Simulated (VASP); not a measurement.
Input of a VASP 6.6.1 run:

Contents of INCAR:

```
SYSTEM = AlCo
PREC = Accurate
ENCUT = 520
EDIFF = 1E-6
ISMEAR = 0
SIGMA = 0.15
LREAL = .False.
LASPH = .True.
NELM = 100
ALGO = Fast
ISIF = 2
LWAVE = .False.
LCHARG = .False.
GGA = PS
NBANDS = 20
```

File KPOINTS:

```
Automatic mesh
0
Gamma
  22 16 16
  0 0 0
```

POSCAR

```
AlCo
1.0
   -2.8225855360      0.0000000000      0.0000000000
    0.0000000000      2.8225855360      2.8225855360
    0.0000000000      2.8225855360     -2.8225855360
Al Co
2 2
Direct
    0.0000000000      0.0221428188     -0.0221428188
    0.0000000000      0.5221428188      0.4778571812
    0.5000000000      0.4898622953      0.0101377047
    0.5000000000     -0.0101377047      0.5101377047
```

Potentials or basis: VASP PAW PBE potentials, release 64 (Al, Co).

The run is started by

```sh
$ cat potpaw_PBE.64/Al/POTCAR potpaw_PBE.64/Co/POTCAR > POTCAR
$ mpirun -np 1 vasp_std > vasp.out
```

Problem. Estimate the band gap on the k mesh.

Solution. Zero (bands 12 and 13 overlap by 1.05 eV).

Problem. Predict the pressure.

Solution. 2.7 GPa.

Stress tensor (GPa, compression positive):
```
3.46 0.00 0.00
0.00 3.46 0.00
0.00 0.00 1.26
```

Caveat: the cell differs from its parent crystal (atoms displaced along a vibrational mode); the PAW data sets were made with another functional, which shifts forces and pressure a little; the run has no spin polarisation. Spin polarisation is off, so any magnetic state and its effect on volume and gap are missing.

Run time: the PBEsol single point behind this (4 atoms in its input) took 15 min on one MPI rank of virtual AMD Turin. The host was shared, so the time is rough.
